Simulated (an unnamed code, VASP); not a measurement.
**Two plane-wave programs on Ni**

```
Ni
1.0
     2.32927    0.00000    0.00000
     0.00000    2.32927    0.00000
     0.00000    0.00000    2.32927
Ni
1
Direct
  0.00000 0.00000 0.00000
```

Alike in both runs: functional PBE; k mesh 16 × 16 × 16; occupations fermi-dirac, width 0.05 eV; collinear spin.

The unnamed code relaxed the structure, and its values are those at the end. VASP's run is a single point on that final structure, the one shown.

|  | VASP | unnamed code |
| --- | --- | --- |
| version | VASP 6.6.1 | unnamed code |
| potentials or method | VASP PAW PBE potentials, release 64 (Ni) | PAW with the unnamed code's default frozen-core files, scalar-relativistic |
| plane-wave cutoff (eV) | 520 | 420 |
| valence electrons in the cell | 10 | 18 |

|  | VASP | unnamed code | unnamed code less VASP |
| --- | --- | --- | --- |
| pressure (GPa) | -0.2 | 0.0 | +0.19 |
| net moment per atom (μB) | 0.54 | 0.56 | +0.020 |
| size of the moment on the site where the two differ most (μB) | 0.55 | 0.58 | +0.030 |

Site moments also hang on the region over which each program counts them. With one functional, cell and mesh, what is left measures potentials, basis and numerics. VASP's potentials hold 10 valence electrons a cell and the unnamed code's 18, so a difference there can come from the potentials and not from the codes.
